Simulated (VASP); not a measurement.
A run of VASP 6.6.1 is set up as follows.

File INCAR:

```
ALGO = Fast ; EDIFF = 1E-6
ENCUT = 520 ; GGA = PE
ISIF = 2 ; ISMEAR = 0
LASPH = T ; LCHARG = T
LELF = T ; LREAL = F
LVHAR = T ; LWAVE = F
NBANDS = 47 ; NELM = 60
PREC = Accurate ; SIGMA = 0.1
```

File KPOINTS:

```
k-points
0
Gamma
  12 12 4
```

POSCAR

```
Zn2Pb
1.0
    3.3722155431      0.0000000000      0.0000000000
   -1.6861077716      2.9204243273      0.0000000000
    0.0000000000      0.0000000000     13.5223521365
Zn Pb
4 2
Direct
    0.0000000000      0.0000000000      0.7037226162
    0.0000000000      0.0000000000      0.2962773838
    0.3333333333      0.6666666667      0.4303488134
    0.6666666667      0.3333333333      0.5696511866
    0.3333333333      0.6666666667      0.8856845391
    0.6666666667      0.3333333333      0.1143154609
```

Potentials or basis: VASP PAW PBE potentials, release 64 (Zn, Pb_d).

Launch:

```bash
$ cat potpaw_PBE.64/Zn/POTCAR potpaw_PBE.64/Pb_d/POTCAR > POTCAR
$ mpirun -np 1 vasp_std > vasp.out
```

Problem. Predict the band gap on the k mesh.

Solution. Zero (bands 38 and 39 overlap by 6.15 eV).

Problem. Predict the pressure.

Solution. 0.1 GPa.

Forces in eV/Å, atoms in the order of the input:
```
Zn   0.000  0.000  0.005
Zn   0.000  0.000 -0.005
Zn   0.000  0.000 -0.003
Zn   0.000  0.000  0.003
Pb   0.000  0.000  0.004
Pb   0.000  0.000 -0.004
```

Caveat: spin-orbit coupling is left out, which moves the levels of the heavy elements.

Time and hardware: the PBE single point behind this (6 atoms in its input) needed 5 min on one MPI rank of AMD EPYC 9R45 (Zen 5). The host was shared with other jobs, which can slow a run.
